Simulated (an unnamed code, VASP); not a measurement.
# One calculation of Rb, two programs

```
Rb
1.0
    -2.80600    2.81302    2.81302
     2.80600   -2.79899    2.79899
     2.80600    2.79899   -2.79899
Rb
1
Direct
  0.00000 0.00000 0.00000
```

Change from the starting cell: strain +0.0050 x Voigt [0, 0, 0, 1, 0, 0], atoms carried along.

Alike in both runs: task single point; functional PBE; k mesh 12 × 12 × 12; occupations gaussian, width 0.15 eV; no spin polarisation.

|  | VASP | unnamed code |
| --- | --- | --- |
| version | VASP 6.6.1 | unnamed code |
| potentials or method | VASP PAW PBE potentials, release 64 (Rb_sv) | scalar-relativistic, plane waves, PAW |
| plane-wave cutoff (eV) | 520 | 420 |
| valence electrons in the cell | 9 | 9 |

```csv
,VASP,unnamed code,unnamed code less VASP
gap on the k mesh at the Fermi level (eV),none,none,-
pressure (GPa),0.1,0.1,0.00
```

A gap of «none» marks a metal or a gap that the smearing closes. With one functional, cell and mesh, what is left measures potentials, basis and numerics.

Cost of the runs:

- unnamed code: 13 s of wall time on 1 thread of an Arm Neoverse V1, started by `dft run input.yaml --threads 1 --pin off --max-ram 2560MiB --backend cpu --events-out ev --progress --plain --runs-dir out`.

Each time is that of a single run on a shared host, so it is rough. A time includes anything else that the run computed. The unnamed code was a development build. These times show the scale of the cost.
